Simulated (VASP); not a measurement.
Here is a VASP 6.6.1 calculation.

POSCAR

```
HfN
1.0
    0.0000000000      2.1912300000      2.2251150000
    2.1912300000      0.0000000000      2.2251150000
    2.1912300000      2.1912300000      0.0000000000
Hf N
1 1
Direct
    0.0000000000      0.0000000000      0.0000000000
    0.5000000000      0.5000000000      0.5000000000
```

INCAR.step1

```
SYSTEM = HfN
ALGO = Normal
EDIFF = 1E-4
ENCUT = 520
GGA = PE
ISMEAR = 0
LASPH = .TRUE.
LCHARG = .FALSE.
LREAL = .FALSE.
LWAVE = .TRUE.
NBANDS = 14
NELM = 80
PREC = Accurate
SIGMA = 0.15
```

Contents of INCAR.step2:

```
SYSTEM = HfN
ALGO = Normal
EDIFF = 1E-7
ENCUT = 520
ISIF = 2
ISMEAR = 0
ISTART = 1
LASPH = .TRUE.
LCHARG = .FALSE.
LMIXTAU = .TRUE.
LREAL = .FALSE.
LWAVE = .FALSE.
METAGGA = R2SCAN
NBANDS = 14
NELM = 80
PREC = Accurate
SIGMA = 0.15
```

Contents of KPOINTS:

```
k-points
0
G
  18 18 18
  0 0 0
```

Potentials or basis: VASP PAW PBE potentials, release 64 (Hf_pv, N).

Command:

```console
$ cat potpaw_PBE.64/Hf_pv/POTCAR potpaw_PBE.64/N/POTCAR > POTCAR
$ cp INCAR.step1 INCAR
$ mpirun -np 1 vasp_std > vasp.out
$ cp INCAR.step2 INCAR
$ mpirun -np 1 vasp_std > vasp.out
```

Task: Estimate the pressure.

Result: 24.5 GPa.

Task: Predict the band gap on the k mesh.

Result: Zero (an odd number of electrons rules out a gap without spin polarisation).

Stress tensor (GPa, compression positive):
```
27.95  0.00  0.00
 0.00 27.95  0.00
 0.00  0.00 17.59
```

Caveat: the cell differs from its parent crystal (strain -0.030 along x and y, -0.015 along z); the stress differs along the axes, from 18 to 28 GPa; the PAW data sets were made with another functional, which shifts forces and pressure a little; spin-orbit coupling is left out, which moves the levels of the heavy elements; an odd number of electrons without spin polarisation forces a metal; a magnetic or distorted state may lie lower.

Time and hardware: the r2SCAN single point behind this (2 atoms in its input) needed 14 min of wall time on one MPI rank of virtual AMD Turin. The host was shared with other jobs.
